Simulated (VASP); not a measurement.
MgSe:

```xyz
2
Lattice="0.0000 2.9735 2.9735 2.9735 0.0000 2.9735 2.9735 2.9735 0.0000" Properties=species:S:1:pos:R:3 pbc="T T T"
Mg    0.0000    0.0000    0.0000
Se    1.4868    1.4868    1.4868
```

Program: VASP 6.6.1. Alike in all runs: task single point; potentials or basis VASP PAW PBE potentials, release 64 (Mg, Se); no spin polarisation; cell as given. Hardware: 1 thread of Intel(R) Xeon(R) Platinum 8375C CPU @ 2.90GHz (Ice Lake), with other jobs on the host.

Q: Order these runs on this cell by their wall time, lowest first.
A. level PBE; k mesh 8 × 8 × 8; cutoff (eV) 600; smearing fermi-dirac 0.02 eV
B. level r2SCAN; k mesh 8 × 8 × 8; cutoff (eV) 660; smearing gaussian 0.01 eV
C. level PBE; k mesh 4 × 4 × 4; cutoff (eV) 600; smearing gaussian 0.01 eV

A: C (8 s), A (18 s), B (68 s).

Caveats: some runs use coarse meshes.
